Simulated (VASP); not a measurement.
# Nb2SnSe (P4/mmm) in VASP: further runs

Runs on Nb2SnSe. Level: PBE. Tasks: single point.

Everything below comes from runs of VASP 6.6.1. Logs are shortened: lines on timing, memory, paths and dates and some standing lists are left out, and cuts for length are marked.

## (1) The cell of the first run

The structure is tetragonal, space group P4/mmm (No. 123). The conventional cell has a = 3.233 Å, b = 3.233 Å, c = 7.084 Å, α = 90.00°, β = 90.00°, γ = 90.00°. Nb (site symmetry 4mm) has 4 Se at 2.78 Å and 4 Sn at 3.01 Å and 5 Nb at 3.15 to 3.23 Å within 3.7 Å. Sn (site symmetry 4/mmm) has 8 Nb at 3.01 Å and 4 Sn at 3.23 Å and 2 Se at 3.54 Å within 4.0 Å. Se (site symmetry 4/mmm) has 8 Nb at 2.78 Å and 4 Se at 3.23 Å and 2 Sn at 3.54 Å within 3.7 Å.

The cell was generated, and may not be a known phase.

## (2) Single point, PBE

INCAR

```
PREC = Accurate
ENCUT = 500
EDIFF = 1E-6
ISMEAR = 0
SIGMA = 0.15
LREAL = F
LASPH = T
NELM = 120
ALGO = Normal
ISIF = 2
LWAVE = F
LCHARG = T
GGA = PE
LELF = T
LVHAR = T
NBANDS = 31
GGA_COMPAT = F
```

KPOINTS

```
Automatic mesh
0
Gamma
  4 4 2
```

POSCAR

```
Nb2SnSe
1.0
    3.2325138691      0.0000000000      0.0000000000
    0.0000000000      3.2325138691      0.0000000000
    0.0000000000      0.0000000000      7.0838843630
Nb Sn Se
2 1 1
Direct
    0.0000000000      0.0000000000      0.7226247318
    0.0000000000      0.0000000000      0.2773752682
    0.5000000000      0.5000000000      0.0000000000
    0.5000000000      0.5000000000      0.5000000000
```

Potentials or basis: VASP PAW PBE potentials, release 64 (Nb_sv, Sn_d, Se).

Command:

```console
cat potpaw_PBE.64/Nb_sv/POTCAR potpaw_PBE.64/Sn_d/POTCAR potpaw_PBE.64/Se/POTCAR > POTCAR
mpirun -np 1 vasp_std > vasp.out
```

OUTCAR:

```text
PREC = Accurate
   ENCUT = 500
   EDIFF = 1E-6
   ISMEAR = 0
   LREAL = F
   LASPH = T
   NELM = 120
   ISIF = 2
   GGA = PE

 ion  position               nearest neighbor table
   1  0.000  0.000  0.723-   4 2.78   4 2.78   4 2.78   4 2.78   3 3.01   3 3.01   3 3.01   3 3.01

   2  0.000  0.000  0.277-   4 2.78   4 2.78   4 2.78   4 2.78   3 3.01   3 3.01   3 3.01   3 3.01

   3  0.500  0.500  0.000-   1 3.01   2 3.01   1 3.01   2 3.01   1 3.01   2 3.01   1 3.01   2 3.01

   4  0.500  0.500  0.500-   1 2.78   2 2.78   1 2.78   2 2.78   1 2.78   2 2.78   1 2.78   2 2.78

  LATTYP: Found a simple tetragonal cell.
 ALAT       =     3.2325138691
 C/A-ratio  =     2.1914474771

  Lattice vectors:

 A1 = (   3.2325138691,   0.0000000000,   0.0000000000)
 A2 = (   0.0000000000,   3.2325138691,   0.0000000000)
 A3 = (   0.0000000000,   0.0000000000,   7.0838843630)

Analysis of symmetry for initial positions (statically):
=====================================================================
 Subroutine PRICEL returns:
 Original cell was already a primitive cell.

 Routine SETGRP: Setting up the symmetry group for a
 simple tetragonal supercell.

 Subroutine GETGRP returns: Found 16 space group operations
 (whereof 16 operations were pure point group operations)
 out of a pool of 16 trial point group operations.

The static configuration has the point symmetry D_4h.

Analysis of symmetry for dynamics (positions and initial velocities):
=====================================================================
 Subroutine PRICEL returns:
 Original cell was already a primitive cell.

 Routine SETGRP: Setting up the symmetry group for a
 simple tetragonal supercell.

 Subroutine GETGRP returns: Found 16 space group operations
 (whereof 16 operations were pure point group operations)
 out of a pool of 16 trial point group operations.

The dynamic configuration has the point symmetry D_4h.

 Subroutine INISYM returns: Found 16 space group operations
 (whereof 16 operations are pure point group operations),
 and found     1 'primitive' translations

----------------------------------------------------------------------------------------

                                     Primitive cell

  volume of cell :      74.0205

[... 75 lines left out ...]
   LSORBIT =      F    spin-orbit coupling
   LASPH  =      T    aspherical Exc in radial PAW
   ENCUT  =  500.0 eV  36.75 Ry    6.06 a.u.   5.89  5.89 12.92*2*pi/ulx,y,z
   NELM   =    120;   NELMIN=  2; NELMDL= -5     # of ELM steps
   EDIFF  = 0.1E-05   stopping-criterion for ELM
   LREAL  =      F    real-space projection
   EDIFFG = 0.1E-04   stopping-criterion for IOM
   NSW    =      0    number of steps for IOM
   IBRION =     -1    ionic relax: 0-MD 1-quasi-New 2-CG
   NFREE  =      0    steps in history (QN), initial steepest desc. (CG)
   ISIF   =      2    stress and relaxation
   ISYM   =      2    0-nonsym 1-usesym 2-fastsym
   POTIM  = 0.5000    time-step for ionic-motion
   TEBEG  =    0.0;   TEEND  =   0.0 temperature during run
   PSTRESS=    0.0 pullay stress
   NELECT =      46.0000    total number of electrons
   NUPDOWN=      -1.0000    fix difference up-down
   EMIN   =  10.00;   EMAX   =-10.00  energy-range for DOS
   EFERMI =   0.00;   METHOD = LEGACY
   ISMEAR =     0;   SIGMA  =   0.15  broadening in eV -4-tet -1-fermi 0-gaus
   EFERMI_NEDOS =   21; number of points for ismear=-14 and -15
   IALGO  =     38    algorithm
   IMIX   =      4    mixing-type and parameters
     AMIX     =   0.40;   BMIX     =  1.00
     AMIX_MAG =   1.60;   BMIX_MAG =  1.00
  volume/ion in A,a.u.               =      18.51       124.88
  Fermi-wavevector in a.u.,A,eV,Ry     =   1.397044  2.640030 26.554918  1.951731
  Thomas-Fermi vector in A             =   2.520339
   LORBIT       =      0    0 simple, 1 ext, 2 COOP (PROOUT), +10 PAW based schemes
   GGA     = PE    functional components
   LHFCALC =     F    Hartree Fock is set to
   AEXX    =    0.0000 exact exchange contribution
   IVDW    =     0    specifies the selected vdW correction
   LEPSILON=     F    determine dielectric tensor
   LRPA    =     F    only Hartree local field effects (RPA)
 non-spin polarized calculation
 Gauss-broadening in eV      SIGMA  =   0.15
  energy-cutoff  :      500.00
  volume of cell :       74.02
 maximum number of plane-waves:      1912
 NGX is ok and might be reduce to    24
   NGX = 11   NGY = 11   NGZ = 25

 number of electron      46.0000007 magnetization

 Free energy of the ion-electron system (eV)
  ---------------------------------------------------
  ext. energy  EPLUGINS =         0.00000000
  ---------------------------------------------------
  free energy    TOTEN  =       -28.32226056 eV

  energy without entropy =      -28.27178839  energy(sigma->0) =      -28.29702447

 E-fermi :  11.0685     XC(G=0): -12.0139

 val. band max:       11.0580008253   @ k =   0.2500   0.0000   0.0000
 cond. band min:      11.1293521652   @ k =   0.5000   0.2500   0.5000
 fundamental gap:      0.0713513400
 Fermi energy:        11.0684608771

 k-point     1 :       0.0000    0.0000    0.0000
  band No.  band energies     occupation
      1     -44.1654      2.00000
      2     -44.1463      2.00000
      3     -20.4718      2.00000
      4     -20.2213      2.00000
      5     -20.0651      2.00000
      6     -20.0651      2.00000
[... 397 lines left out ...]
     30      15.5816      0.00000
     31      16.4018      0.00000

------------------------ aborting loop because EDIFF is reached ----------------------------------------

  FORCE on cell =-STRESS in cart. coord.  units (eV):
  Direction    XX          YY          ZZ          XY          YZ          ZX
  --------------------------------------------------------------------------------------
  -------------------------------------------------------------------------------------
  Total       -0.0957077     -0.0957077     -0.1632266      0.0000000      0.0000000      0.0000000
  in kB       -2.0715967     -2.0715967     -3.5330459      0.0000000      0.0000000      0.0000000
  external PRESSURE =      -2.5587464 kB  Pullay stress =       0.0000000 kB

 VOLUME and BASIS-vectors are now :
 -----------------------------------------------------------------------------
  energy-cutoff  :      500.00
  volume of cell :       74.02
      direct lattice vectors                 reciprocal lattice vectors
     3.232513869  0.000000000  0.000000000     0.309356755  0.000000000  0.000000000
     0.000000000  3.232513869  0.000000000     0.000000000  0.309356755  0.000000000
     0.000000000  0.000000000  7.083884363     0.000000000  0.000000000  0.141165489

 POSITION                                       TOTAL-FORCE (eV/Angst)
 -----------------------------------------------------------------------------------
      0.00000      0.00000      5.11899        -0.000000      0.000000     -0.018208
      0.00000      0.00000      1.96489         0.000000      0.000000      0.018208
      1.61626      1.61626      0.00000         0.000000     -0.000000     -0.000000
      1.61626      1.61626      3.54194         0.000000     -0.000000     -0.000000
 -----------------------------------------------------------------------------------
    total drift:                                0.000000     -0.000000     -0.000000

  FREE ENERGIE OF THE ION-ELECTRON SYSTEM (eV)
  ---------------------------------------------------
  free  energy   TOTEN  =       -28.3222605567 eV

  energy  without entropy=      -28.2717883910  energy(sigma->0) =      -28.29702447
```

Run time: 44 s. Hardware: 1 thread of Intel Xeon 8259CL, shared host; peak memory 0.19 GiB.

What came out:

- Free energy: -28.3223 eV
- Pressure: -0.3 GPa
- Largest force: 0.018 eV/Å
- Band gap on the k mesh: zero (bands 23 and 24 overlap by 1.49 eV)

Forces on the atoms (eV/Å):
```
Nb   0.000  0.000 -0.018
Nb   0.000  0.000  0.018
Sn   0.000  0.000  0.000
Se   0.000  0.000  0.000
```

Levels at points of the mesh, in eV from the Fermi level:
```csv
k point,band 21,band 22,band 23,band 24,band 25,band 26
"(0.00, 0.00, 0.00)",-1.90,-1.03,1.27,1.27,1.41,1.41
"(0.50, 0.00, 0.00)",-2.33,-1.73,0.15,0.20,1.59,1.64
"(0.50, 0.50, 0.00)",-2.14,-0.38,-0.38,1.59,1.70,2.59
"(0.00, 0.00, 0.50)",-1.97,-1.03,0.34,0.34,1.16,1.79
"(0.50, 0.00, 0.50)",-1.73,-1.52,-0.20,0.34,1.40,1.76
"(0.50, 0.50, 0.50)",-2.23,-1.32,-0.08,0.89,0.89,1.52
```

Caveat: the k points lie up to 0.49 Å⁻¹ apart, too coarse for converged energies and pressures of a metal; spin-orbit coupling is left out, which moves the levels of the heavy elements.

## (3) Single point, PBE

This run uses another cell than the first one, of 37.40 Å³/atom.

INCAR

```
  PREC = Accurate
  ENCUT = 500
  EDIFF = 1E-6
  ISMEAR = 0
  SIGMA = 0.15
  LREAL = False
  LASPH = True
  NELM = 120
  ALGO = Normal
  ISIF = 2
  LWAVE = False
  LCHARG = False
  GGA = PE
  NBANDS = 31
  GGA_COMPAT = False
```

KPOINTS

```
Automatic mesh
0
Gamma
  3 3 3
```

POSCAR

```
Nb2SnSe
1.0
    5.2286592794      0.0000000000      0.0000000000
    0.0000000000      5.2286592794      0.0000000000
    0.0000000000      0.0000000000      5.4724608020
Nb Sn Se
2 1 1
Direct
    0.0000000000      0.5000000000      0.0000000000
    0.5000000000      0.0000000000      0.0000000000
    0.0000000000      0.0000000000      0.0000000000
    0.0000000000      0.0000000000      0.5000000000
```

Potentials or basis: VASP PAW PBE potentials, release 64 (Nb_sv, Sn_d, Se).

Command:

```console
cat potpaw_PBE.64/Nb_sv/POTCAR potpaw_PBE.64/Sn_d/POTCAR potpaw_PBE.64/Se/POTCAR > POTCAR
mpirun -np 1 vasp_std > vasp.out
```

Run time: 56 s. Hardware: 1 thread of Intel Xeon 8259CL, shared host; peak memory 0.25 GiB.

It converged, with:

```yaml
Free_energy: -19.0252 eV
Pressure: 0.0 GPa
Band_gap_on_the_k_mesh: zero (bands 23 and 24 overlap by 0.16 eV)
```

Stress tensor (GPa, compression positive):
```
-0.02  0.00  0.00
 0.00 -0.02  0.00
 0.00  0.00  0.13
```

Levels at points of the mesh, in eV from the Fermi level:
```csv
k point,band 20,band 21,band 22,band 23,band 24,band 25,band 26,band 27
"(0.00, 0.00, 0.00)",-1.23,-0.53,-0.53,-0.24,0.15,0.66,0.66,0.91
```

Caveat: the k points lie up to 0.40 Å⁻¹ apart; spin-orbit coupling is left out, which moves the levels of the heavy elements.

## (4) Single point, PBE

This run uses another cell than the first one, of 20.63 Å³/atom.

INCAR

```
SYSTEM = Nb2SnSe
ALGO = Normal ; EDIFF = 1E-6
ENCUT = 500 ; GGA = PE
GGA_COMPAT = .FALSE. ; ISIF = 2
ISMEAR = 0 ; LASPH = .TRUE.
LCHARG = .FALSE. ; LREAL = .FALSE.
LWAVE = .FALSE. ; NBANDS = 31
NELM = 120 ; PREC = Accurate
SIGMA = 0.15
```

KPOINTS

```
k-points
0
G
  4 4 3
  0 0 0
```

POSCAR

```
Nb2SnSe
1.0
    3.8589695769      0.0000000000      0.0000000000
    0.0000000000      3.8589695769      0.0000000000
    0.0000000000      0.0000000000      5.5426604453
Nb Sn Se
2 1 1
Direct
    0.0000000000      0.0000000000      0.5000000000
    0.5000000000      0.5000000000      0.0000000000
    0.5000000000      0.5000000000      0.5000000000
    0.0000000000      0.0000000000      0.0000000000
```

Potentials or basis: VASP PAW PBE potentials, release 64 (Nb_sv, Sn_d, Se).

Command:

```console
cat potpaw_PBE.64/Nb_sv/POTCAR potpaw_PBE.64/Sn_d/POTCAR potpaw_PBE.64/Se/POTCAR > POTCAR
mpirun -np 1 vasp_std > vasp.out
```

OUTCAR:

```text
SYSTEM = Nb2SnSe
   EDIFF = 1E-6
   ENCUT = 500
   GGA = PE
   ISIF = 2
   ISMEAR = 0
   LASPH = .TRUE.
   LREAL = .FALSE.
   NELM = 120
   PREC = Accurate

 ion  position               nearest neighbor table
   1  0.000  0.000  0.500-   3 2.73   3 2.73   3 2.73   3 2.73   4 2.77   4 2.77
   2  0.500  0.500  0.000-   4 2.73   4 2.73   4 2.73   4 2.73   3 2.77   3 2.77
   3  0.500  0.500  0.500-   1 2.73   1 2.73   1 2.73   1 2.73   2 2.77   2 2.77
   4  0.000  0.000  0.000-   2 2.73   2 2.73   2 2.73   2 2.73   1 2.77   1 2.77

  LATTYP: Found a simple tetragonal cell.
 ALAT       =     3.8589695769
 C/A-ratio  =     1.4363058155

  Lattice vectors:

 A1 = (   3.8589695769,   0.0000000000,   0.0000000000)
 A2 = (   0.0000000000,   3.8589695769,   0.0000000000)
 A3 = (   0.0000000000,   0.0000000000,   5.5426604453)

Analysis of symmetry for initial positions (statically):
=====================================================================
 Subroutine PRICEL returns:
 Original cell was already a primitive cell.

 Routine SETGRP: Setting up the symmetry group for a
 simple tetragonal supercell.

 Subroutine GETGRP returns: Found 16 space group operations
 (whereof 16 operations were pure point group operations)
 out of a pool of 16 trial point group operations.

The static configuration has the point symmetry D_4h.

Analysis of symmetry for dynamics (positions and initial velocities):
=====================================================================
 Subroutine PRICEL returns:
 Original cell was already a primitive cell.

 Routine SETGRP: Setting up the symmetry group for a
 simple tetragonal supercell.

 Subroutine GETGRP returns: Found 16 space group operations
 (whereof 16 operations were pure point group operations)
 out of a pool of 16 trial point group operations.

The dynamic configuration has the point symmetry D_4h.

 Subroutine INISYM returns: Found 16 space group operations
[... 105 lines left out ...]
   IALGO  =     38    algorithm
   IMIX   =      4    mixing-type and parameters
     AMIX     =   0.40;   BMIX     =  1.00
     AMIX_MAG =   1.60;   BMIX_MAG =  1.00
  volume/ion in A,a.u.               =      20.63       139.25
  Fermi-wavevector in a.u.,A,eV,Ry     =   1.347226  2.545888 24.694817  1.815018
  Thomas-Fermi vector in A             =   2.474994
   LORBIT       =      0    0 simple, 1 ext, 2 COOP (PROOUT), +10 PAW based schemes
   GGA     = PE    functional components
   LHFCALC =     F    Hartree Fock is set to
   AEXX    =    0.0000 exact exchange contribution
   IVDW    =     0    specifies the selected vdW correction
   LEPSILON=     F    determine dielectric tensor
   LRPA    =     F    only Hartree local field effects (RPA)
 non-spin polarized calculation
 Gauss-broadening in eV      SIGMA  =   0.15
  energy-cutoff  :      500.00
  volume of cell :       82.54
 maximum number of plane-waves:      2114
   NGX = 15   NGY = 15   NGZ = 21

 number of electron      45.9999990 magnetization

 Free energy of the ion-electron system (eV)
  ---------------------------------------------------
  ext. energy  EPLUGINS =         0.00000000
  ---------------------------------------------------
  free energy    TOTEN  =       -26.89181738 eV

  energy without entropy =      -26.84670044  energy(sigma->0) =      -26.86925891

 E-fermi :   9.8077     XC(G=0): -11.3563

 val. band max:        9.8056570892   @ k =   0.2500   0.2500   0.3333
 cond. band min:       9.8134401108   @ k =   0.5000   0.5000   0.0000
 fundamental gap:      0.0077830216
 Fermi energy:         9.8076750212

 k-point     1 :       0.0000    0.0000    0.0000
  band No.  band energies     occupation
      1     -46.0217      2.00000
      2     -45.7121      2.00000
      3     -22.1318      2.00000
      4     -22.1318      2.00000
      5     -22.0614      2.00000
      6     -21.9027      2.00000
[... 397 lines left out ...]
     30      11.4917      0.00000
     31      12.8591      0.00000

------------------------ aborting loop because EDIFF is reached ----------------------------------------

  FORCE on cell =-STRESS in cart. coord.  units (eV):
  Direction    XX          YY          ZZ          XY          YZ          ZX
  --------------------------------------------------------------------------------------
  -------------------------------------------------------------------------------------
  Total        0.1635404      0.1635404      0.0857796      0.0000000     -0.0000000      0.0000000
  in kB        3.1744956      3.1744956      1.6650743      0.0000000     -0.0000000      0.0000000
  external PRESSURE =       2.6713552 kB  Pullay stress =       0.0000000 kB

 VOLUME and BASIS-vectors are now :
 -----------------------------------------------------------------------------
  energy-cutoff  :      500.00
  volume of cell :       82.54
      direct lattice vectors                 reciprocal lattice vectors
     3.858969577  0.000000000  0.000000000     0.259136534  0.000000000  0.000000000
     0.000000000  3.858969577  0.000000000     0.000000000  0.259136534  0.000000000
     0.000000000  0.000000000  5.542660445     0.000000000  0.000000000  0.180418774

 POSITION                                       TOTAL-FORCE (eV/Angst)
 -----------------------------------------------------------------------------------
      0.00000      0.00000      2.77133         0.000000      0.000000      0.000000
      1.92948      1.92948      0.00000         0.000000      0.000000      0.000000
      1.92948      1.92948      2.77133         0.000000      0.000000      0.000000
      0.00000      0.00000      0.00000         0.000000      0.000000      0.000000
 -----------------------------------------------------------------------------------
    total drift:                                0.000000      0.000000      0.000000

  FREE ENERGIE OF THE ION-ELECTRON SYSTEM (eV)
  ---------------------------------------------------
  free  energy   TOTEN  =       -26.8918173810 eV

  energy  without entropy=      -26.8467004397  energy(sigma->0) =      -26.86925891
```

OSZICAR:

```text
N       E                     dE             d eps       ncg     rms          rms(c)
DAV:   1     0.565709964436E+03    0.56571E+03   -0.22636E+04   773   0.183E+03
DAV:   2     0.439904665404E+02   -0.52172E+03   -0.50474E+03   744   0.621E+02
DAV:   3    -0.236245654157E+02   -0.67615E+02   -0.64438E+02  1192   0.183E+02
DAV:   4    -0.283966464760E+02   -0.47721E+01   -0.46302E+01  1162   0.421E+01
DAV:   5    -0.286954219934E+02   -0.29878E+00   -0.29672E+00  1258   0.849E+00    0.949E+00
DAV:   6    -0.273824335756E+02    0.13130E+01   -0.77199E+00  1137   0.154E+01    0.528E+00
DAV:   7    -0.273820286981E+02    0.40488E-03   -0.33167E+00  1219   0.104E+01    0.507E+00
DAV:   8    -0.269043445297E+02    0.47768E+00   -0.10712E+00  1058   0.572E+00    0.168E+00
DAV:   9    -0.268933503432E+02    0.10994E-01   -0.13001E-01  1208   0.224E+00    0.363E-01
DAV:  10    -0.268917332631E+02    0.16171E-02   -0.89364E-03  1029   0.636E-01    0.228E-01
DAV:  11    -0.268918734543E+02   -0.14019E-03   -0.25688E-03  1080   0.324E-01    0.620E-02
DAV:  12    -0.268918117844E+02    0.61670E-04   -0.41363E-04  1098   0.155E-01    0.255E-02
DAV:  13    -0.268918192716E+02   -0.74872E-05   -0.28499E-05  1154   0.366E-02    0.834E-03
DAV:  14    -0.268918173209E+02    0.19507E-05   -0.45017E-06  1025   0.198E-02    0.385E-03
DAV:  15    -0.268918173810E+02   -0.60139E-07   -0.43587E-07   634   0.581E-03
   1 F= -.26891817E+02 E0= -.26869259E+02  d E =-.451169E-01
```

It took 50 s on 1 thread of Intel Xeon 8259CL, shared host; peak memory 0.19 GiB.

Results:

| Item | Value |
| --- | --- |
| Free energy | -26.8918 eV |
| Pressure | 0.3 GPa |
| Band gap on the k mesh | zero (bands 23 and 24 overlap by 1.01 eV) |

Levels at points of the mesh, in eV from the Fermi level:
```tsv
k point	band 19	band 20	band 21	band 22	band 23	band 24	band 25	band 26	band 27	band 28
(0.00, 0.00, 0.00)	-2.74	-1.20	-1.17	-1.17	-0.77	-0.68	0.22	0.34	1.06	1.06
(0.50, 0.00, 0.00)	-4.63	-3.16	-2.58	-0.12	-0.09	0.40	0.51	0.70	1.11	1.77
(0.50, 0.50, 0.00)	-2.70	-2.70	-1.41	-1.41	0.01	0.02	0.21	0.97	1.03	1.03
```

Caveat: the k points lie up to 0.41 Å⁻¹ apart, too coarse for converged energies and pressures of a metal; spin-orbit coupling is left out, which moves the levels of the heavy elements.

## (5) Summary

```tsv
cell	k mesh	gap on the mesh (eV)	pressure (GPa)
a = 3.233, b = 3.233, c = 7.084 Å, 4 atoms, atomic positions A	4 × 4 × 2	none	-0.3
a = 5.229, b = 5.229, c = 5.472 Å, 4 atoms, atomic positions B	3 × 3 × 3	none	0.0
a = 3.859, b = 3.859, c = 5.543 Å, 4 atoms, atomic positions C	4 × 4 × 3	none	0.3
```

Alike in all rows: task single point; level PBE; potentials or basis VASP PAW PBE potentials, release 64 (Nb_sv, Sn_d, Se); no spin polarisation; cutoff (eV) 500; smearing gaussian 0.15 eV.

Caveats: all runs use coarse meshes; spin-orbit coupling is left out, which moves the levels of the heavy elements.

Absolute energies hang on the potentials; compare differences alone.

The gap in the log of VASP goes by the Fermi energy; the results here count the filled bands.